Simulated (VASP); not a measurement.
# CsI (Fm-3m) in VASP: further runs

The runs below take CsI through single point, with r2SCAN.

Everything below comes from runs of VASP 6.6.1. Logs are shortened: lines on timing, memory, paths and dates and some standing lists are left out, and cuts for length are marked.

### 1 The cell of the first run

It takes space group Fm-3m (No. 225, cubic). The conventional cell has a = 7.216 Å, b = 7.216 Å, c = 7.216 Å, α = 90.00°, β = 90.00°, γ = 90.00°. Cs (site symmetry m-3m) has 6 I at 3.61 Å within 4.7 Å. Within 4.7 Å of I (site symmetry m-3m) lie 6 Cs at 3.61 Å.

### 2 Single point, r2SCAN

Input file POSCAR:

```
CsI
1.0
    3.6077900426      3.6077900426      0.0000000000
   -3.6077900426      3.6077900426      0.0000000000
    0.0000000000      3.6077900426      3.6077900426
Cs I
1 1
Direct
    0.0000000000      0.0000000000      0.0000000000
    0.5000000000      0.5000000000      0.0000000000
```

Input file INCAR.step1:

```
ALGO     = Normal         # electronic algorithm
EDIFF    = 1E-5           # SCF threshold, eV
ENCUT    = 550            # plane-wave cutoff, eV
GGA      = PE             # functional
GGA_COMPAT= F            
ISMEAR   = 0              # smearing method
LASPH    = T              # aspherical terms in the spheres
LCHARG   = F              # write CHGCAR
LREAL    = F              # projectors in reciprocal space
LWAVE    = T              # write WAVECAR
NBANDS   = 15             # bands
NELM     = 120            # most SCF steps
PREC     = Accurate       # precision mode
SIGMA    = 0.01           # smearing width, eV
```

Input file INCAR.step2:

```
ALGO     = Normal         # electronic algorithm
EDIFF    = 1E-6           # SCF threshold, eV
ENCUT    = 550            # plane-wave cutoff, eV
GGA_COMPAT= F            
ISIF     = 2              # what is computed and relaxed
ISMEAR   = 0              # smearing method
ISTART   = 1            
LASPH    = T              # aspherical terms in the spheres
LCHARG   = T              # write CHGCAR
LELF     = T              # ELF
LMIXTAU  = T            
LREAL    = F              # projectors in reciprocal space
LVHAR    = T            
LWAVE    = F              # write WAVECAR
METAGGA  = R2SCAN         # meta-GGA
NBANDS   = 15             # bands
NELM     = 120            # most SCF steps
PREC     = Accurate       # precision mode
SIGMA    = 0.01           # smearing width, eV
```

Input file KPOINTS:

```
k-points
0
Gamma
  6 6 6
```

Potentials or basis: VASP PAW PBE potentials, release 64 (Cs_sv, I).

Command:

```sh
$ cat potpaw_PBE.64/Cs_sv/POTCAR potpaw_PBE.64/I/POTCAR > POTCAR
$ cp INCAR.step1 INCAR
$ mpirun -np 1 vasp_std > vasp.out
$ cp INCAR.step2 INCAR
$ mpirun -np 1 vasp_std > vasp.out
```

OUTCAR:

```text
EDIFF = 1E-6
   ENCUT = 550
   ISIF = 2
   ISMEAR = 0
   ISTART = 1
   LASPH = T
   LREAL = F
   METAGGA = R2SCAN
   NELM = 120
   PREC = Accurate

 ion  position               nearest neighbor table
   1  0.000  0.000  0.000-
   2  0.500  0.500  0.000-

  LATTYP: Found a face centered cubic cell.
 ALAT       =     7.2155800852

  Lattice vectors:

 A1 = (   0.0000000000,   3.6077900426,   3.6077900426)
 A2 = (   3.6077900426,   0.0000000000,   3.6077900426)
 A3 = (   3.6077900426,   3.6077900426,   0.0000000000)

Analysis of symmetry for initial positions (statically):
=====================================================================
 Subroutine PRICEL returns:
 Original cell was already a primitive cell.

 Routine SETGRP: Setting up the symmetry group for a
 face centered cubic supercell.

 Subroutine GETGRP returns: Found 48 space group operations
 (whereof 48 operations were pure point group operations)
 out of a pool of 48 trial point group operations.

The static configuration has the point symmetry O_h .

Analysis of symmetry for dynamics (positions and initial velocities):
=====================================================================
 Subroutine PRICEL returns:
 Original cell was already a primitive cell.

 Routine SETGRP: Setting up the symmetry group for a
 face centered cubic supercell.

 Subroutine GETGRP returns: Found 48 space group operations
 (whereof 48 operations were pure point group operations)
 out of a pool of 48 trial point group operations.

The dynamic configuration has the point symmetry O_h .

 Subroutine INISYM returns: Found 48 space group operations
 (whereof 48 operations are pure point group operations),
 and found     1 'primitive' translations

----------------------------------------------------------------------------------------

                                     Primitive cell

  volume of cell :      93.9191

  direct lattice vectors                    reciprocal lattice vectors
     3.607790043  3.607790043  0.000000000     0.138588996  0.138588996 -0.138588996
    -3.607790043  3.607790043  0.000000000    -0.138588996  0.138588996 -0.138588996
     0.000000000  3.607790043  3.607790043     0.000000000  0.000000000  0.277177992

  length of vectors
     5.102185608  5.102185608  5.102185608     0.240043183  0.240043183  0.277177992
[... 78 lines left out ...]
   ISIF   =      2    stress and relaxation
   ISYM   =      2    0-nonsym 1-usesym 2-fastsym
   POTIM  = 0.5000    time-step for ionic-motion
   TEBEG  =    0.0;   TEEND  =   0.0 temperature during run
   PSTRESS=    0.0 pullay stress
   NELECT =      16.0000    total number of electrons
   NUPDOWN=      -1.0000    fix difference up-down
   EMIN   =  10.00;   EMAX   =-10.00  energy-range for DOS
   EFERMI =   0.00;   METHOD = LEGACY
   ISMEAR =     0;   SIGMA  =   0.01  broadening in eV -4-tet -1-fermi 0-gaus
   EFERMI_NEDOS =   21; number of points for ismear=-14 and -15
   IALGO  =     38    algorithm
   IMIX   =      4    mixing-type and parameters
     AMIX     =   0.40;   BMIX     =  1.00
     AMIX_MAG =   1.60;   BMIX_MAG =  1.00
  volume/ion in A,a.u.               =      46.96       316.90
  Fermi-wavevector in a.u.,A,eV,Ry     =   0.907535  1.714993 11.206037  0.823620
  Thomas-Fermi vector in A             =   2.031354
   LORBIT       =      0    0 simple, 1 ext, 2 COOP (PROOUT), +10 PAW based schemes
   METAGGA = R2SCAN    functional components
   LHFCALC =     F    Hartree Fock is set to
   AEXX    =    0.0000 exact exchange contribution
   IVDW    =     0    specifies the selected vdW correction
   LEPSILON=     F    determine dielectric tensor
   LRPA    =     F    only Hartree local field effects (RPA)
 non-spin polarized calculation
 Gauss-broadening in eV      SIGMA  =   0.01
  energy-cutoff  :      550.00
  volume of cell :       93.92
 maximum number of plane-waves:      2778
   NGX = 19   NGY = 19   NGZ = 19

 number of electron      16.0000001 magnetization

 Free energy of the ion-electron system (eV)
  ---------------------------------------------------
  ext. energy  EPLUGINS =         0.00000000
  ---------------------------------------------------
  free energy    TOTEN  =       -52.87218514 eV

  energy without entropy =      -52.87218514  energy(sigma->0) =      -52.87218514

 E-fermi :   0.3068     XC(G=0):  -8.0836

 val. band max:        0.1656684326   @ k =   0.0000   0.0000   0.0000
 cond. band min:       4.6055032469   @ k =   0.5000   0.5000   0.0000
 fundamental gap:      4.4398348143
 Fermi energy:         0.3068475224

 k-point     1 :       0.0000    0.0000    0.0000
  band No.  band energies     occupation
      1     -19.9550      2.00000
      2     -10.5777      2.00000
      3      -6.4133      2.00000
      4      -6.4133      2.00000
      5      -6.4133      2.00000
      6       0.1657      2.00000
      7       0.1657      2.00000
      8       0.1657      2.00000
      9       5.1919      0.00000
     10       6.1900      0.00000
     11       6.1900      0.00000
     12       6.1900      0.00000
     13       7.0661      0.00000
     14       7.0661      0.00000
[... 257 lines left out ...]
      2     -10.5894      2.00000
      3      -6.7664      2.00000
      4      -6.6423      2.00000
      5      -6.3936      2.00000
      6      -0.3725      2.00000
      7      -0.0417      2.00000
      8       0.0336      2.00000
      9       5.4050      0.00000
     10       7.3944      0.00000
     11       8.0314      0.00000
     12       8.6680      0.00000
     13       9.4860      0.00000
     14       9.8620      0.00000
     15      10.9495      0.00000

------------------------ aborting loop because EDIFF is reached ----------------------------------------

  FORCE on cell =-STRESS in cart. coord.  units (eV):
  Direction    XX          YY          ZZ          XY          YZ          ZX
  --------------------------------------------------------------------------------------
  -------------------------------------------------------------------------------------
  Total        2.4007665      2.4007665      2.4007665      0.0000000      0.0000000      0.0000000
  in kB       40.9549830     40.9549830     40.9549830      0.0000000      0.0000000      0.0000000
  external PRESSURE =      40.9549830 kB  Pullay stress =       0.0000000 kB

 VOLUME and BASIS-vectors are now :
 -----------------------------------------------------------------------------
  energy-cutoff  :      550.00
  volume of cell :       93.92
      direct lattice vectors                 reciprocal lattice vectors
     3.607790043  3.607790043  0.000000000     0.138588996  0.138588996 -0.138588996
    -3.607790043  3.607790043  0.000000000    -0.138588996  0.138588996 -0.138588996
     0.000000000  3.607790043  3.607790043     0.000000000  0.000000000  0.277177992

 POSITION                                       TOTAL-FORCE (eV/Angst)
 -----------------------------------------------------------------------------------
      0.00000      0.00000      0.00000        -0.000000     -0.000000      0.000000
      0.00000      3.60779      0.00000         0.000000      0.000000      0.000000
 -----------------------------------------------------------------------------------
    total drift:                                0.000000     -0.000000     -0.000000

  FREE ENERGIE OF THE ION-ELECTRON SYSTEM (eV)
  ---------------------------------------------------
  free  energy   TOTEN  =       -52.8721851398 eV

  energy  without entropy=      -52.8721851398  energy(sigma->0) =      -52.87218514
```

OSZICAR.step1:

```text
N       E                     dE             d eps       ncg     rms          rms(c)
DAV:   1     0.912469647033E+02    0.91247E+02   -0.63157E+03   480   0.917E+02
DAV:   2     0.241232585113E+01   -0.88835E+02   -0.78839E+02   741   0.144E+02
DAV:   3    -0.522531627835E+01   -0.76376E+01   -0.75964E+01   613   0.469E+01
DAV:   4    -0.533423303669E+01   -0.10892E+00   -0.10890E+00   608   0.674E+00
DAV:   5    -0.533547662264E+01   -0.12436E-02   -0.12436E-02   641   0.736E-01    0.178E+00
DAV:   6    -0.523034204858E+01    0.10513E+00   -0.12075E-01   571   0.158E+00    0.131E+00
DAV:   7    -0.522506587648E+01    0.52762E-02   -0.11103E-01   592   0.147E+00    0.704E-01
DAV:   8    -0.523422996247E+01   -0.91641E-02   -0.12166E-02   480   0.619E-01    0.105E-01
DAV:   9    -0.523446572768E+01   -0.23577E-03   -0.70708E-04   634   0.150E-01    0.580E-02
DAV:  10    -0.523473166543E+01   -0.26594E-03   -0.36370E-04   480   0.977E-02    0.411E-02
DAV:  11    -0.523473781819E+01   -0.61528E-05   -0.59539E-05   592   0.398E-02
   1 F= -.52347378E+01 E0= -.52347378E+01  d E =-.668540E-16
```

Run time: 3.6 min. Hardware: 1 thread of Intel Xeon 8259CL, shared host; peak memory 0.27 GiB.

Results:

* Free energy: -52.8722 eV
* Pressure: 4.1 GPa
* Band gap on the k mesh: 4.44 eV (least direct gap 4.49 eV)

Levels at points of the mesh, in eV from the valence-band top:
```csv
k point,band 5,band 6,band 7,band 8,band 9,band 10,band 11,band 12
"(0.00, 0.00, 0.00)",-6.58,0.00,0.00,0.00,5.03,6.02,6.02,6.02
"(0.50, 0.00, 0.00)",-6.39,-1.18,-0.60,-0.60,6.66,7.32,8.41,8.41
"(0.50, 0.50, 0.00)",-6.74,-0.21,-0.05,-0.05,4.44,7.39,7.94,8.91
```

Caveat: the cell stands under pressure; the PAW data sets were made with another functional, which shifts forces and pressure a little; spin-orbit coupling is left out, which moves the levels of the heavy elements. A k mesh can miss the band edges.

### 3 Single point, r2SCAN

This run uses another cell than the first one, of 51.25 Å³/atom.

Input file POSCAR:

```
CsI
1.0
    3.7145133968      3.7145133968      0.0000000000
   -3.7145133968      3.7145133968      0.0000000000
    0.0000000000      3.7145133968      3.7145133968
Cs I
1 1
Direct
    0.0000000000      0.0000000000      0.0000000000
    0.5000000000      0.5000000000      0.0000000000
```

Input file INCAR.step1:

```
SYSTEM = CsI
ALGO = Normal
EDIFF = 1E-5
ENCUT = 550
GGA = PE
GGA_COMPAT = .FALSE.
ISMEAR = 0
LASPH = .TRUE.
LCHARG = .FALSE.
LREAL = .FALSE.
LWAVE = .TRUE.
NBANDS = 15
NELM = 120
PREC = Accurate
SIGMA = 0.01
```

Input file INCAR.step2:

```
SYSTEM = CsI
ALGO = Normal
EDIFF = 1E-6
ENCUT = 550
GGA_COMPAT = .FALSE.
ISIF = 2
ISMEAR = 0
ISTART = 1
LASPH = .TRUE.
LCHARG = .FALSE.
LMIXTAU = .TRUE.
LREAL = .FALSE.
LWAVE = .FALSE.
METAGGA = R2SCAN
NBANDS = 15
NELM = 120
PREC = Accurate
SIGMA = 0.01
```

Input file KPOINTS:

```
k-points
0
G
  6 6 6
  0 0 0
```

Potentials or basis: VASP PAW PBE potentials, release 64 (Cs_sv, I).

Command:

```sh
$ cat potpaw_PBE.64/Cs_sv/POTCAR potpaw_PBE.64/I/POTCAR > POTCAR
$ cp INCAR.step1 INCAR
$ mpirun -np 1 vasp_std > vasp.out
$ cp INCAR.step2 INCAR
$ mpirun -np 1 vasp_std > vasp.out
```

OUTCAR:

```text
SYSTEM = CsI
   EDIFF = 1E-6
   ENCUT = 550
   ISIF = 2
   ISMEAR = 0
   ISTART = 1
   LASPH = .TRUE.
   LREAL = .FALSE.
   METAGGA = R2SCAN
   NELM = 120
   PREC = Accurate

 ion  position               nearest neighbor table
   1  0.000  0.000  0.000-
   2  0.500  0.500  0.000-

  LATTYP: Found a face centered cubic cell.
 ALAT       =     7.4290267936

  Lattice vectors:

[... 461 lines left out ...]
     14       9.0880      0.00000
     15      10.0509      0.00000

------------------------ aborting loop because EDIFF is reached ----------------------------------------

  FORCE on cell =-STRESS in cart. coord.  units (eV):
  Direction    XX          YY          ZZ          XY          YZ          ZX
  --------------------------------------------------------------------------------------
  -------------------------------------------------------------------------------------
  Total        1.2825218      1.2825218      1.2825218      0.0000000     -0.0000000      0.0000000
  in kB       20.0465464     20.0465464     20.0465464      0.0000000     -0.0000000      0.0000000
  external PRESSURE =      20.0465464 kB  Pullay stress =       0.0000000 kB

 VOLUME and BASIS-vectors are now :
 -----------------------------------------------------------------------------
  energy-cutoff  :      550.00
  volume of cell :      102.50
      direct lattice vectors                 reciprocal lattice vectors
     3.714513397  3.714513397  0.000000000     0.134607133  0.134607133 -0.134607133
    -3.714513397  3.714513397  0.000000000    -0.134607133  0.134607133 -0.134607133
     0.000000000  3.714513397  3.714513397     0.000000000  0.000000000  0.269214267

 POSITION                                       TOTAL-FORCE (eV/Angst)
 -----------------------------------------------------------------------------------
      0.00000      0.00000      0.00000         0.000000     -0.000000      0.000000
      0.00000      3.71451      0.00000        -0.000000      0.000000      0.000000
 -----------------------------------------------------------------------------------
    total drift:                                0.000000     -0.000000     -0.000000

  FREE ENERGIE OF THE ION-ELECTRON SYSTEM (eV)
  ---------------------------------------------------
  free  energy   TOTEN  =       -53.0310030101 eV

  energy  without entropy=      -53.0310030101  energy(sigma->0) =      -53.03100301
```

OSZICAR.step1:

```text
N       E                     dE             d eps       ncg     rms          rms(c)
DAV:   1     0.925742440396E+02    0.92574E+02   -0.62581E+03   480   0.909E+02
DAV:   2     0.298177580257E+01   -0.89592E+02   -0.79929E+02   683   0.144E+02
DAV:   3    -0.538858383315E+01   -0.83704E+01   -0.83439E+01   620   0.488E+01
DAV:   4    -0.550840034656E+01   -0.11982E+00   -0.11980E+00   625   0.713E+00
DAV:   5    -0.550971941148E+01   -0.13191E-02   -0.13191E-02   650   0.704E-01    0.167E+00
DAV:   6    -0.539493028048E+01    0.11479E+00   -0.12974E-01   599   0.157E+00    0.124E+00
DAV:   7    -0.538790665211E+01    0.70236E-02   -0.11483E-01   606   0.145E+00    0.682E-01
DAV:   8    -0.539842904810E+01   -0.10522E-01   -0.13747E-02   501   0.611E-01    0.859E-02
DAV:   9    -0.539898971388E+01   -0.56067E-03   -0.89395E-04   620   0.159E-01    0.635E-02
DAV:  10    -0.539924863392E+01   -0.25892E-03   -0.31281E-04   508   0.920E-02    0.386E-02
DAV:  11    -0.539925954039E+01   -0.10906E-04   -0.58452E-05   585   0.385E-02    0.591E-03
DAV:  12    -0.539926322642E+01   -0.36860E-05   -0.84217E-06   481   0.180E-02
   1 F= -.53992632E+01 E0= -.53992632E+01  d E =-.253571E-14
```

Wall time 3.2 min (1 thread of Intel Xeon 8259CL, shared host); peak memory 0.27 GiB.

Results:

- Free energy: -53.0310 eV
- Pressure: 2.0 GPa
- Band gap on the k mesh: 4.63 eV (least direct gap 4.70 eV)

Caveat: the PAW data sets were made with another functional, which shifts forces and pressure a little; spin-orbit coupling is left out, which moves the levels of the heavy elements. A k mesh can miss the band edges.
